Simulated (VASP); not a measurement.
# EuS (Fm-3m) in VASP: notebook

Runs on EuS. Level: PBE. Tasks: single point.

Everything below comes from runs of VASP 6.6.1. Logs are shortened: lines on timing, memory, paths and dates and some standing lists are left out, and cuts for length are marked.

### 1 The cell of the first run

Symmetry: Fm-3m, No. 225, cubic system. The conventional cell has a = 5.850 Å, b = 5.850 Å, c = 5.850 Å, α = 90.00°, β = 90.00°, γ = 90.00°. Eu (site symmetry m-3m) has 6 S at 2.92 Å within 3.9 Å. S (site symmetry m-3m) has 6 Eu at 2.92 Å within 3.9 Å.

### 2 Single point, PBE, collinear spin, ferromagnetic start

INCAR reads:

```
  PREC = Accurate
  ENCUT = 600
  EDIFF = 1E-6
  ISMEAR = 0
  SIGMA = 0.1
  LREAL = F
  LASPH = T
  NELM = 200
  ALGO = Normal
  ISIF = 2
  LWAVE = F
  LCHARG = T
  ISPIN = 2
  MAGMOM = 7.41 0
  LORBIT = 11
  LMAXMIX = 6
  GGA = PE
  LELF = T
  LVHAR = T
  NBANDS = 22
  GGA_COMPAT = F
```

KPOINTS reads:

```
Automatic mesh
0
Gamma
  16 16 16
```

POSCAR reads:

```
EuS
1.0
    0.0000000000      2.9249937871      2.9249937871
    2.9249937871      0.0000000000      2.9249937871
    2.9249937871      2.9249937871      0.0000000000
Eu S
1 1
Direct
    0.0000000000      0.0000000000      0.0000000000
    0.5000000000      0.5000000000      0.5000000000
```

Potentials or basis: VASP PAW PBE potentials, release 64 (Eu, S).

Started as:

```
cat potpaw_PBE.64/Eu/POTCAR potpaw_PBE.64/S/POTCAR > POTCAR
mpirun -np 1 vasp_std > vasp.out
```

OUTCAR:

```text
PREC = Accurate
   ENCUT = 600
   EDIFF = 1E-6
   ISMEAR = 0
   LREAL = F
   LASPH = T
   NELM = 200
   ISIF = 2
   ISPIN = 2
   LORBIT = 11
   GGA = PE

 ion  position               nearest neighbor table
   1  0.000  0.000  0.000-   2 2.92   2 2.92   2 2.92   2 2.92   2 2.92   2 2.92
   2  0.500  0.500  0.500-   1 2.92   1 2.92   1 2.92   1 2.92   1 2.92   1 2.92

  LATTYP: Found a face centered cubic cell.
 ALAT       =     5.8499875742

  Lattice vectors:

 A1 = (   0.0000000000,   2.9249937871,   2.9249937871)
 A2 = (   2.9249937871,   0.0000000000,   2.9249937871)
 A3 = (   2.9249937871,   2.9249937871,   0.0000000000)

Analysis of symmetry for initial positions (statically):
=====================================================================
 Subroutine PRICEL returns:
 Original cell was already a primitive cell.

 Routine SETGRP: Setting up the symmetry group for a
 face centered cubic supercell.

 Subroutine GETGRP returns: Found 48 space group operations
 (whereof 48 operations were pure point group operations)
 out of a pool of 48 trial point group operations.

The static configuration has the point symmetry O_h .

Analysis of symmetry for dynamics (positions and initial velocities):
=====================================================================
 Subroutine PRICEL returns:
 Original cell was already a primitive cell.

 Routine SETGRP: Setting up the symmetry group for a
 face centered cubic supercell.

 Subroutine GETGRP returns: Found 48 space group operations
 (whereof 48 operations were pure point group operations)
 out of a pool of 48 trial point group operations.

The dynamic configuration has the point symmetry O_h .

Analysis of structural, dynamic, and magnetic symmetry:
=====================================================================
 Subroutine PRICEL returns:
 Original cell was already a primitive cell.

 Routine SETGRP: Setting up the symmetry group for a
 face centered cubic supercell.

 Subroutine GETGRP returns: Found 48 space group operations
 (whereof 48 operations were pure point group operations)
 out of a pool of 48 trial point group operations.

The overall configuration has the point symmetry O_h .

 Subroutine INISYM returns: Found 48 space group operations
 (whereof 48 operations are pure point group operations),
 and found     1 'primitive' translations

[... 110 lines left out ...]
   EFERMI_NEDOS =   21; number of points for ismear=-14 and -15
   IALGO  =     38    algorithm
   IMIX   =      4    mixing-type and parameters
     AMIX     =   0.40;   BMIX     =  1.00
     AMIX_MAG =   1.60;   BMIX_MAG =  1.00
  volume/ion in A,a.u.               =      25.03       168.88
  Fermi-wavevector in a.u.,A,eV,Ry     =   1.263327  2.387342 21.714837  1.595995
  Thomas-Fermi vector in A             =   2.396690
   LORBIT       =     11    0 simple, 1 ext, 2 COOP (PROOUT), +10 PAW based schemes
   GGA     = PE    functional components
   LHFCALC =     F    Hartree Fock is set to
   AEXX    =    0.0000 exact exchange contribution
   IVDW    =     0    specifies the selected vdW correction
   LEPSILON=     F    determine dielectric tensor
   LRPA    =     F    only Hartree local field effects (RPA)
 spin polarized calculation
 Gauss-broadening in eV      SIGMA  =   0.10
  energy-cutoff  :      600.00
  volume of cell :       50.05
 maximum number of plane-waves:      1700
 NGX is ok and might be reduce to    36
   NGX = 17   NGY = 17   NGZ = 17

 number of electron      23.0000003 magnetization       6.9604976

 Free energy of the ion-electron system (eV)
  ---------------------------------------------------
  ext. energy  EPLUGINS =         0.00000000
  ---------------------------------------------------
  free energy    TOTEN  =       -19.92778305 eV

  energy without entropy =      -19.92237876  energy(sigma->0) =      -19.92508090

 E-fermi :   4.6067     XC(G=0):  -9.9009

 val. band max:        4.5995548935   @ k =   0.1250   0.1250   0.0000
 cond. band min:       4.6122238856   @ k =  -0.0625   0.0625   0.0000
 fundamental gap:      0.0126689921
 Fermi energy:         4.6067058989

 spin component 1

 k-point     1 :       0.0000    0.0000    0.0000
  band No.  band energies     occupation
      1     -36.8294      1.00000
      2     -15.5225      1.00000
      3     -15.5225      1.00000
      4     -15.5225      1.00000
      5      -9.0056      1.00000
      6       1.8090      1.00000
[... 589 lines left out ...]
     21       7.1467      0.00000
     22      12.5451      0.00000

 [... further k-points ...]

 spin component 2

 k-point     1 :       0.0000    0.0000    0.0000
  band No.  band energies     occupation
      1     -33.7618      1.00000
      2     -13.2778      1.00000
      3     -13.2778      1.00000
      4     -13.2778      1.00000
      5      -8.9883      1.00000
      6       1.9879      1.00000
[... 589 lines left out ...]
     21       9.4189      0.00000
     22      13.7093      0.00000

 [... further k-points ...]
[... 5 lines left out ...]
  --------------------------------------------------------------------------------------
  -------------------------------------------------------------------------------------
  Total       -0.0770311     -0.0770311     -0.0770311      0.0000000     -0.0000000      0.0000000
  in kB       -2.4658806     -2.4658806     -2.4658806      0.0000000     -0.0000000      0.0000000
  external PRESSURE =      -2.4658806 kB  Pullay stress =       0.0000000 kB

 VOLUME and BASIS-vectors are now :
 -----------------------------------------------------------------------------
  energy-cutoff  :      600.00
  volume of cell :       50.05
      direct lattice vectors                 reciprocal lattice vectors
     0.000000000  2.924993787  2.924993787    -0.170940534  0.170940534  0.170940534
     2.924993787  0.000000000  2.924993787     0.170940534 -0.170940534  0.170940534
     2.924993787  2.924993787  0.000000000     0.170940534  0.170940534 -0.170940534

 POSITION                                       TOTAL-FORCE (eV/Angst)
 -----------------------------------------------------------------------------------
      0.00000      0.00000      0.00000         0.000000     -0.000000      0.000000
      2.92499      2.92499      2.92499        -0.000000      0.000000     -0.000000
 -----------------------------------------------------------------------------------
    total drift:                                0.000000      0.000000      0.000000

  FREE ENERGIE OF THE ION-ELECTRON SYSTEM (eV)
  ---------------------------------------------------
  free  energy   TOTEN  =       -19.9277830530 eV

  energy  without entropy=      -19.9223787568  energy(sigma->0) =      -19.92508090

 total charge

# of ion       s       p       d       f       tot
--------------------------------------------------
    1        2.030   5.758   0.343   6.629  14.759
    2        1.317   2.446   0.000   0.000   3.763
--------------------------------------------------
tot          3.346   8.204   0.343   6.629  18.522

 magnetization (x)

# of ion       s       p       d       f       tot
--------------------------------------------------
    1       -0.014  -0.112   0.100   6.593   6.567
    2       -0.007  -0.068   0.000   0.000  -0.075
--------------------------------------------------
tot         -0.022  -0.180   0.100   6.593   6.491
```

stdout:

```text
POSCAR found type information on POSCAR EuS
 POSCAR found :  2 types and       2 ions
 scaLAPACK will be used
 LDA part: xc-table for (Slater+PW92), standard interpolation
 POSCAR, INCAR and KPOINTS ok, starting setup
 FFT: planning ... GRIDC
 FFT: planning ... GRID_SOFT
 FFT: planning ... GRID
 WAVECAR not read
 entering main loop
```

Wall time 9.1 min (1 thread of Intel Xeon Platinum 8259CL at 2.50GHz (Skylake/Cascade Lake), shared host); peak memory 0.49 GiB.

What came out:

| Item | Value |
| --- | --- |
| Free energy | -19.9278 eV |
| Pressure | -0.2 GPa |
| Band gap on the k mesh | zero (filled and empty bands overlap) |
| Net moment | 6.96 μB per cell |
| Site moments | Eu +6.57; S -0.07 μB |
| Valence electrons inside the program's atomic spheres | Eu 14.76; S 3.76 |

Levels at points of the mesh, in eV from the Fermi level:
Spin up:
```tsv
k point	band 11	band 12	band 13	band 14	band 15	band 16	band 17	band 18	band 19	band 20
(0.00, 0.00, 0.00)	-0.25	-0.25	0.11	0.11	0.11	1.03	1.03	1.03	1.11	1.95
(0.50, 0.00, 0.00)	-0.40	-0.30	-0.30	-0.26	-0.25	3.10	3.39	3.80	3.80	6.94
(0.50, 0.50, 0.00)	-0.34	-0.32	-0.32	-0.27	-0.06	-0.06	3.17	3.53	4.80	4.91
```
Spin down:
```csv
k point,band 6,band 7,band 8,band 9,band 10,band 11
"(0.00, 0.00, 0.00)",-2.62,-2.62,-2.62,1.76,1.81,1.81
"(0.50, 0.00, 0.00)",-5.29,-3.86,-3.86,2.91,4.06,4.06
"(0.50, 0.50, 0.00)",-3.74,-2.96,-2.96,-0.28,4.03,4.24
```

Caveat: spin-orbit coupling is left out, which moves the levels of the heavy elements; a cell with one magnetic atom can't hold antiferromagnetic order, which such compounds often take; without U or exact exchange the f levels are misplaced, which can close gaps and shift moments and volumes. The state reached can hang on the start; a lower one may exist.

### 3 Single point, PBE, collinear spin, ferromagnetic start

This run uses another cell than the first one, of 25.44 Å³/atom, 1.017 times its volume.

INCAR reads:

```
SYSTEM = EuS
PREC = Accurate
ENCUT = 600
EDIFF = 1E-6
ISMEAR = 0
SIGMA = 0.1
LREAL = .False.
LASPH = .True.
NELM = 200
ALGO = Normal
ISIF = 2
LWAVE = .False.
LCHARG = .False.
ISPIN = 2
MAGMOM = 7 0
LORBIT = 11
LMAXMIX = 6
GGA = PE
NBANDS = 22
GGA_COMPAT = .False.
```

KPOINTS reads:

```
Automatic mesh
0
Gamma
  6 6 6
  0 0 0
```

POSCAR reads:

```
EuS
1.0
    0.0000000000      2.9412295800      2.9412295800
    2.9412295800      0.0000000000      2.9412295800
    2.9412295800      2.9412295800      0.0000000000
Eu S
1 1
Direct
    0.0000000000      0.0000000000      0.0000000000
    0.5000000000      0.5000000000      0.5000000000
```

Potentials or basis: VASP PAW PBE potentials, release 64 (Eu, S).

Started as:

```
cat potpaw_PBE.64/Eu/POTCAR potpaw_PBE.64/S/POTCAR > POTCAR
mpirun -np 1 vasp_std > vasp.out
```

It took 2.7 min on 1 thread of Intel Xeon Platinum 8259CL at 2.50GHz (Skylake/Cascade Lake), shared host; peak memory 0.25 GiB.

The run converged. Its results:

| Quantity | Value |
| --- | --- |
| Free energy | -19.9267 eV |
| Pressure | -1.1 GPa |
| Band gap on the k mesh | zero (filled and empty bands overlap) |
| Net moment | 6.97 μB per cell |
| Site moments | Eu +6.58; S -0.07 μB |
| Valence electrons inside the program's atomic spheres | Eu 14.76; S 3.76 |

Levels at points of the mesh, in eV from the Fermi level:
Spin up:
```
           k point  band 13  band 14  band 15  band 16  band 17  band 18
(0.00, 0.00, 0.00)     0.10     0.10     0.10     1.01     1.05     1.05
(0.50, 0.00, 0.00)    -0.29    -0.25    -0.24     3.05     3.34     3.75
(0.50, 0.50, 0.00)    -0.30    -0.26    -0.06    -0.06     3.14     3.44
```
Spin down:
```
           k point  band 4  band 5  band 6  band 7  band 8  band 9  band 10  band 11  band 12  band 13
(0.00, 0.00, 0.00)  -17.90  -13.55   -2.62   -2.62   -2.62    1.66     1.83     1.83     1.83     2.73
(0.50, 0.00, 0.00)  -17.94  -12.48   -5.24   -3.82   -3.82    2.90     4.08     4.08     4.17     4.42
(0.50, 0.50, 0.00)  -18.04  -13.20   -3.75   -2.96   -2.96   -0.23     4.01     4.16     4.25     4.35
```

Caveat: spin-orbit coupling is left out, which moves the levels of the heavy elements; a cell with one magnetic atom can't hold antiferromagnetic order, which such compounds often take; without U or exact exchange the f levels are misplaced, which can close gaps and shift moments and volumes. With open d or f shells a metallic result of PBE can be an artefact of self-interaction; +U or a hybrid may open a gap.
